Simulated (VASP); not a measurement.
# Y2P (CdCl2 type) (R-3m) in VASP: single point with PBEsol

Aim: the single point of Y2P (CdCl2 type) with PBEsol.

Program: VASP 6.6.1. These are calculated values, not measurements. Logs are shortened: lines on timing, memory, paths and dates and some standing lists are left out, and cuts for length are marked.

### Step 1. The cell of the first run

The structure is trigonal, space group R-3m (No. 166). Conventional cell: a = 3.866 Å, b = 3.866 Å, c = 18.462 Å, α = 90.00°, β = 90.00°, γ = 120.00°. Within 3.6 Å of P (site symmetry -3m) lie 6 Y at 2.73 Å. Within 3.6 Å of Y (site symmetry 3m) lie 3 P at 2.73 Å.

### Step 2. Single point, PBEsol

INCAR

```
PREC = Accurate ; ENCUT = 500
EDIFF = 1E-6 ; ISMEAR = -1
SIGMA = 0.05 ; LREAL = False
LASPH = True ; NELM = 120
ALGO = Normal ; ISIF = 2
LWAVE = False ; LCHARG = False
GGA = PS ; NBANDS = 20
GGA_COMPAT = False
```

KPOINTS

```
regular mesh
0
Gamma
  11 11 11
```

POSCAR

```
Y2P
1.0
    1.9328557164     -1.1159347682      6.1538618869
    0.0000000000      2.2318695363      6.1538618869
   -1.9328557164     -1.1159347682      6.1538618869
P Y
1 2
Direct
    0.0000000000      0.0000000000      0.0000000000
    0.2485380951      0.2485380951      0.2485380951
    0.7514619049      0.7514619049      0.7514619049
```

Potentials or basis: VASP PAW PBE potentials, release 64 (P, Y_sv).

Command:

```console
$ cat potpaw_PBE.64/P/POTCAR potpaw_PBE.64/Y_sv/POTCAR > POTCAR
$ mpirun -np 1 vasp_std > vasp.out
```

OUTCAR:

```text
PREC = Accurate
   ENCUT = 500
   EDIFF = 1E-6
   ISMEAR = -1
   LREAL = False
   LASPH = True
   NELM = 120
   ISIF = 2
   GGA = PS

 ion  position               nearest neighbor table
   1  0.000  0.000  0.000-   3 2.73   2 2.73   3 2.73   2 2.73   3 2.73   2 2.73
   2  0.249  0.249  0.249-   1 2.73   1 2.73   1 2.73   3 3.76   3 3.76   3 3.76   3 3.84   3 3.84
                             3 3.84
   3  0.751  0.751  0.751-   1 2.73   1 2.73   1 2.73   2 3.76   2 3.76   2 3.76   2 3.84   2 3.84
                             2 3.84

  LATTYP: Found a trigonal (rhomboedric) cell.
 ALAT       =     6.5460872092
 COS(alpha) =     0.8256325991

  Lattice vectors:

 A1 = (   1.9328557164,  -1.1159347682,   6.1538618869)
 A2 = (   0.0000000000,   2.2318695363,   6.1538618869)
 A3 = (  -1.9328557164,  -1.1159347682,   6.1538618869)

Analysis of symmetry for initial positions (statically):
=====================================================================
 Subroutine PRICEL returns:
 Original cell was already a primitive cell.

 Routine SETGRP: Setting up the symmetry group for a
 trigonal (rhombohedral) supercell.

 Subroutine GETGRP returns: Found 12 space group operations
 (whereof 12 operations were pure point group operations)
 out of a pool of 12 trial point group operations.

The static configuration has the point symmetry D_3d.

Analysis of symmetry for dynamics (positions and initial velocities):
=====================================================================
 Subroutine PRICEL returns:
 Original cell was already a primitive cell.

 Routine SETGRP: Setting up the symmetry group for a
 trigonal (rhombohedral) supercell.

 Subroutine GETGRP returns: Found 12 space group operations
 (whereof 12 operations were pure point group operations)
 out of a pool of 12 trial point group operations.

The dynamic configuration has the point symmetry D_3d.

 Subroutine INISYM returns: Found 12 space group operations
 (whereof 12 operations are pure point group operations),
 and found     1 'primitive' translations

----------------------------------------------------------------------------------------

                                     Primitive cell

  volume of cell :      79.6411

  direct lattice vectors                    reciprocal lattice vectors
     1.932855716 -1.115934768  6.153861887     0.258684596 -0.149351621  0.054166528
     0.000000000  2.231869536  6.153861887     0.000000000  0.298703242  0.054166528
    -1.932855716 -1.115934768  6.153861887    -0.258684596 -0.149351621  0.054166528

  length of vectors
     6.546087209  6.546087209  6.546087209     0.303574768  0.303574768  0.303574768

  position of ions in fractional coordinates (direct lattice)
     0.000000000  0.000000000  0.000000000
     0.248538095  0.248538095  0.248538095
     0.751461905  0.751461905  0.751461905

  ion indices of the primitive-cell ions
   primitive index   ion index
                 1           1
                 2           2
                 3           3

----------------------------------------------------------------------------------------

 KPOINTS: regular mesh

Automatic generation of k-mesh.
 Grid dimensions read from file:
 generate k-points for:   11   11   11

 Generating k-lattice:

  Cartesian coordinates                     Fractional coordinates (reciprocal lattice)
     0.023516781 -0.013577420  0.004924230     0.090909091  0.000000000  0.000000000
     0.000000000  0.027154840  0.004924230    -0.000000000  0.090909091 -0.000000000
    -0.023516781 -0.013577420  0.004924230     0.000000000  0.000000000  0.090909091

  Length of vectors
     0.027597706  0.027597706  0.027597706

  Shift w.r.t. Gamma in fractional coordinates (k-lattice)
     0.000000000  0.000000000  0.000000000

 Subroutine IBZKPT returns following result:
 ===========================================

 Found    146 irreducible k-points:

 Following reciprocal coordinates:
            Coordinates               Weight
  0.000000  0.000000  0.000000      1.000000
  0.090909 -0.000000 -0.000000      6.000000
  0.181818 -0.000000  0.000000      6.000000
  0.272727  0.000000  0.000000      6.000000
  0.363636  0.000000  0.000000      6.000000
  0.454545 -0.000000  0.000000      6.000000
[... 16 lines left out ...]
 -0.272727  0.181818 -0.000000     12.000000
 -0.181818  0.181818  0.000000      6.000000
 [... further k-points ...]
   k-points           NKPTS =    146   k-points in BZ     NKDIM =    146   number of bands    NBANDS=     20
   number of dos      NEDOS =    301   number of ions     NIONS =      3
   total plane-waves  NPLWV = 110592
   dimension x,y,z NGX =    48 NGY =   48 NGZ =   48
   dimension x,y,z NGXF=    96 NGYF=   96 NGZF=   96
   ions per type =               1   2
   NGX,Y,Z   is equivalent  to a cutoff of  12.19, 12.19, 12.19 a.u.
   NGXF,Y,Z  is equivalent  to a cutoff of  24.38, 24.38, 24.38 a.u.
 SYSTEM =  unknown system
   PREC   = accura    normal or accurate (medium, high low for compatibility)
   ISTART =      0    job   : 0-new  1-cont  2-samecut
   ICHARG =      2    charge: 1-file 2-atom 10-const
   ISPIN  =      1    spin polarized calculation?
   LNONCOLLINEAR =      F non collinear calculations
   LSORBIT =      F    spin-orbit coupling
   LASPH  =      T    aspherical Exc in radial PAW
   ENCUT  =  500.0 eV  36.75 Ry    6.06 a.u.  11.94 11.94 11.94*2*pi/ulx,y,z
   NELM   =    120;   NELMIN=  2; NELMDL= -5     # of ELM steps
   EDIFF  = 0.1E-05   stopping-criterion for ELM
   LREAL  =      F    real-space projection
   EDIFFG = 0.1E-04   stopping-criterion for IOM
   NSW    =      0    number of steps for IOM
   IBRION =     -1    ionic relax: 0-MD 1-quasi-New 2-CG
   NFREE  =      0    steps in history (QN), initial steepest desc. (CG)
   ISIF   =      2    stress and relaxation
   ISYM   =      2    0-nonsym 1-usesym 2-fastsym
   POTIM  = 0.5000    time-step for ionic-motion
   TEBEG  =    0.0;   TEEND  =   0.0 temperature during run
   PSTRESS=    0.0 pullay stress
   NELECT =      27.0000    total number of electrons
   NUPDOWN=      -1.0000    fix difference up-down
   EMIN   =  10.00;   EMAX   =-10.00  energy-range for DOS
   EFERMI =   0.00;   METHOD = LEGACY
   ISMEAR =    -1;   SIGMA  =   0.05  broadening in eV -4-tet -1-fermi 0-gaus
   EFERMI_NEDOS =   21; number of points for ismear=-14 and -15
   IALGO  =     38    algorithm
   IMIX   =      4    mixing-type and parameters
     AMIX     =   0.40;   BMIX     =  1.00
     AMIX_MAG =   1.60;   BMIX_MAG =  1.00
  volume/ion in A,a.u.               =      26.55       179.15
  Fermi-wavevector in a.u.,A,eV,Ry     =   1.141520  2.157161 17.729327  1.303069
  Thomas-Fermi vector in A             =   2.278220
   LORBIT       =      0    0 simple, 1 ext, 2 COOP (PROOUT), +10 PAW based schemes
   GGA     = PS    functional components
   LHFCALC =     F    Hartree Fock is set to
   AEXX    =    0.0000 exact exchange contribution
   IVDW    =     0    specifies the selected vdW correction
   LEPSILON=     F    determine dielectric tensor
   LRPA    =     F    only Hartree local field effects (RPA)
 non-spin polarized calculation
  energy-cutoff  :      500.00
  volume of cell :       79.64
 maximum number of plane-waves:      2038
   NGX = 23   NGY = 23   NGZ = 23

 number of electron      27.0000001 magnetization

 Free energy of the ion-electron system (eV)
  ---------------------------------------------------
  ext. energy  EPLUGINS =         0.00000000
  ---------------------------------------------------
  free energy    TOTEN  =       -22.65298294 eV

  energy without entropy =      -22.63332715  energy(sigma->0) =      -22.64315505

 E-fermi :   3.8497     XC(G=0):  -9.8155

 val. band max:        3.8344182730   @ k =  -0.1818  -0.3636   0.0909
 cond. band min:       3.8516770602   @ k =  -0.3636   0.2727   0.0000
 fundamental gap:      0.0172587872
 Fermi energy:         3.8497396309

 k-point     1 :       0.0000    0.0000    0.0000
  band No.  band energies     occupation
      1     -38.5754      2.00000
      2     -38.5413      2.00000
      3     -18.8495      2.00000
      4     -18.5121      2.00000
      5     -18.5121      2.00000
      6     -18.4649      2.00000
[... 12 lines left out ...]
     19       7.2135      0.00000
     20       7.7164      0.00000

 k-point     2 :       0.0909   -0.0000   -0.0000
  band No.  band energies     occupation
      1     -38.5732      2.00000
      2     -38.5406      2.00000
      3     -18.8382      2.00000
      4     -18.5310      2.00000
      5     -18.5158      2.00000
      6     -18.4874      2.00000
[... 12 lines left out ...]
     19       7.3718      0.00000
     20       7.6633      0.00000

 k-point     3 :       0.1818   -0.0000    0.0000
  band No.  band energies     occupation
      1     -38.5674      2.00000
      2     -38.5388      2.00000
      3     -18.8061      2.00000
      4     -18.5810      2.00000
      5     -18.5464      2.00000
      6     -18.5253      2.00000
[... 12 lines left out ...]
     19       7.1680      0.00000
     20       7.7454      0.00000

 k-point     4 :       0.2727    0.0000    0.0000
  band No.  band energies     occupation
      1     -38.5591      2.00000
      2     -38.5370      2.00000
      3     -18.7594      2.00000
      4     -18.6459      2.00000
      5     -18.6200      2.00000
      6     -18.5370      2.00000
[... 12 lines left out ...]
     19       6.9850      0.00000
     20       7.7122      0.00000

 k-point     5 :       0.3636    0.0000    0.0000
  band No.  band energies     occupation
      1     -38.5505      2.00000
      2     -38.5364      2.00000
      3     -18.7238      2.00000
      4     -18.6939      2.00000
      5     -18.6771      2.00000
      6     -18.5461      2.00000
[... 12 lines left out ...]
     19       7.4801      0.00000
     20       7.8601      0.00000
[... 353 lines left out ...]
      6     -18.6211      2.00000
[... 12 lines left out ...]
     19       7.9813      0.00000
     20       8.3928      0.00000

 k-point    22 :      -0.3636    0.1818    0.0000
  band No.  band energies     occupation
      1     -38.5425      2.00000
      2     -38.5363      2.00000
      3     -18.7387      2.00000
      4     -18.7076      2.00000
      5     -18.6574      2.00000
      6     -18.6172      2.00000
[... 12 lines left out ...]
     19       8.2380      0.00000
     20       8.4082      0.00000

 k-point    23 :      -0.2727    0.1818   -0.0000
  band No.  band energies     occupation
      1     -38.5487      2.00000
      2     -38.5348      2.00000
      3     -18.7172      2.00000
      4     -18.6993      2.00000
      5     -18.6730      2.00000
      6     -18.5844      2.00000
[... 12 lines left out ...]
     19       8.0385      0.00000
     20       8.3719      0.00000

 k-point    24 :      -0.1818    0.1818    0.0000
  band No.  band energies     occupation
      1     -38.5559      2.00000
      2     -38.5353      2.00000
      3     -18.7467      2.00000
      4     -18.6559      2.00000
      5     -18.6466      2.00000
      6     -18.5671      2.00000
[... 12 lines left out ...]
     19       7.4837      0.00000
     20       7.8444      0.00000

 [... further k-points ...]
[... 5 lines left out ...]
  --------------------------------------------------------------------------------------
  -------------------------------------------------------------------------------------
  Total       -0.0311524     -0.0311524     -0.0103868     -0.0000000      0.0000000      0.0000000
  in kB       -0.6267077     -0.6267077     -0.2089556     -0.0000000      0.0000000      0.0000000
  external PRESSURE =      -0.4874570 kB  Pullay stress =       0.0000000 kB

 VOLUME and BASIS-vectors are now :
 -----------------------------------------------------------------------------
  energy-cutoff  :      500.00
  volume of cell :       79.64
      direct lattice vectors                 reciprocal lattice vectors
     1.932855716 -1.115934768  6.153861887     0.258684596 -0.149351621  0.054166528
     0.000000000  2.231869536  6.153861887     0.000000000  0.298703242  0.054166528
    -1.932855716 -1.115934768  6.153861887    -0.258684596 -0.149351621  0.054166528

 POSITION                                       TOTAL-FORCE (eV/Angst)
 -----------------------------------------------------------------------------------
      0.00000      0.00000      0.00000         0.000000     -0.000000     -0.000000
      0.00000     -0.00000      4.58841         0.000000      0.000000     -0.001427
      0.00000     -0.00000     13.87318         0.000000     -0.000000      0.001427
 -----------------------------------------------------------------------------------
    total drift:                                0.000000     -0.000000     -0.000000

  FREE ENERGIE OF THE ION-ELECTRON SYSTEM (eV)
  ---------------------------------------------------
  free  energy   TOTEN  =       -22.6529829417 eV

  energy  without entropy=      -22.6333271521  energy(sigma->0) =      -22.64315505
```

Wall time 6.1 min (1 thread of Intel Xeon (Emerald Rapids), shared host); peak memory 0.48 GiB.

What came out:

| Property | Result |
| --- | --- |
| Free energy | -22.6530 eV |
| Pressure | 0.0 GPa |
| Band gap on the k mesh | zero (an odd number of electrons rules out a gap without spin polarisation) |

Levels at points of the mesh, in eV from the Fermi level:
```
           k point  band 11  band 12  band 13  band 14  band 15  band 16
(0.00, 0.00, 0.00)    -1.90    -1.90    -1.90     1.22     1.22     1.39
```

Caveat: the PAW data sets were made with another functional, which shifts forces and pressure a little.
